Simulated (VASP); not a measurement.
Crystal: BaO.

```
Ba O
1.0
     0.00000    2.78619    2.78619
     2.78619    0.00000    2.78619
     2.78619    2.78619    0.00000
Ba O
1 1
Direct
  0.00000 0.00000 0.00000
  0.50000 0.50000 0.50000
```

Base run:

- Program: VASP 6.6.1
- Functional: LDA
- Potentials or basis: VASP PAW LDA potentials, release 64 (Ba_sv, O)
- Cutoff: 600 eV
- k mesh: 8 × 8 × 8
- Occupations: fermi-dirac, width 0.05 eV
- Spin: no spin polarisation

Its results: band gap on the k mesh 1.89 eV; pressure -3.9 GPa.

Problem. The run is repeated on the same cell with these changes: functional from LDA to PBE; potentials or basis from VASP PAW LDA potentials, release 64 (Ba_sv, O) to VASP PAW PBE potentials, release 64 (Ba_sv, O). What comes out?

Solution. Band gap on the k mesh 2.04 eV; pressure 1.6 GPa.

Caveats: spin-orbit coupling is left out, which moves the levels of the heavy elements; the cell stands under tension (at least some runs).

A k mesh can miss the band edges.

Wall-clock times with 2 atoms in the input: LDA single point, 7.8 s on one MPI rank of Intel Xeon 6975P-C (Granite Rapids); PBE single point, 17 s on one MPI rank of Intel Xeon Platinum 8259CL (Skylake/Cascade Lake). Each time covers all that its run computed. The hosts were shared with other jobs.
